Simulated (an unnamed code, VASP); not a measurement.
# One calculation of BN, two programs

The input INCAR:

```
SYSTEM = BN
PREC = Accurate ; ENCUT = 600
EDIFF = 1E-6 ; ISMEAR = 0
SIGMA = 0.01 ; LREAL = .FALSE.
LASPH = .TRUE. ; NELM = 120
ALGO = Normal ; ISIF = 2
LWAVE = .FALSE. ; LCHARG = .FALSE.
GGA = CA ; NBANDS = 16
GGA_COMPAT = .FALSE.
```

Contents of KPOINTS:

```
Automatic mesh
0
G
  12 12 6
  0 0 0
```

File POSCAR:

```
BN
1.0
    2.5226838119      0.0000000000      0.0000000000
   -1.2613419059      2.1847082668      0.0000000000
    0.0000000000      0.0000000000      4.1743408214
B N
2 2
Direct
    0.3333333333      0.6666666667     -0.0473007084
    0.6666666667      0.3333333333      0.4526992916
    0.3333333333      0.6666666667      0.4213007084
    0.6666666667      0.3333333333      0.9213007084
```

Input for the unnamed code:

```yaml
crystal:
  lattice:
    - [2.5226838119, 0.0, 0.0]
    - [-1.2613419059, 2.1847082668, 0.0]
    - [0.0, 0.0, 4.1743408214]
  atoms:
    - { symbol: B, position: [0.3333333333, 0.6666666667, -0.0473007084] }
    - { symbol: B, position: [0.6666666667, 0.3333333333, 0.4526992916] }
    - { symbol: "N", position: [0.3333333333, 0.6666666667, 0.4213007084] }
    - { symbol: "N", position: [0.6666666667, 0.3333333333, 0.9213007084] }
basis:
  ecutwfc: 420
  xc_grid: 2
kpoints:
  mp_grid: { grid: [12, 12, 6] }
hamiltonian:
  xc: lda
  pseudopotentials: { kind: paw, paw: { folder: soft_1 } }
scf:
  occupations: { method: fixed }
output:
  forces: true
  stress: true
  eigenvalues: true
  polarization: {}
```

Change from the starting cell: polar distortion scaled by 0.25.

Alike in both runs: task single point; functional LDA; k mesh 12 × 12 × 6; no spin polarisation.

```csv
,VASP,unnamed code
version,VASP 6.6.1,unnamed code
potentials or method,"VASP PAW LDA potentials, release 64 (B, N)","scalar-relativistic, plane waves, PAW"
plane-wave cutoff (eV),600,420
occupations,"gaussian, width 0.01 eV",fixed
valence electrons in the cell,16,16
```

```tsv
	VASP	unnamed code	unnamed code less VASP
gap on the k mesh at the Fermi level (eV)	3.30	3.32	+0.017
least direct gap on the mesh (eV)	5.46	5.47	+0.008
pressure (GPa)	26.2	25.3	-0.91
traceless stress, the component that is largest in VASP (GPa)	33.65	34.38	+0.729
rms of the force components (eV/Å)	1.073	1.070	-0.0034
```

The unnamed code warns that its potentials were made for another functional, while VASP's fit it. LDA's correlation is that of Perdew and Zunger in VASP and of Perdew and Wang (1992) in the unnamed code. Atom by atom the forces differ by 0.003 eV/Å (rms over components).

Time and hardware:

- unnamed code: 8.1 s of wall time on 4 threads of an AMD EPYC (Zen 3), started by `dft run input.yaml --threads 4 --pin off --max-ram 10240MiB --backend cpu --events-out ev --progress --plain --runs-dir out`.

Each time is that of a single run on a host shared with other jobs, which can slow it. A run may also have computed things that aren't shown. The unnamed code was a development build. These times show the scale of the cost.
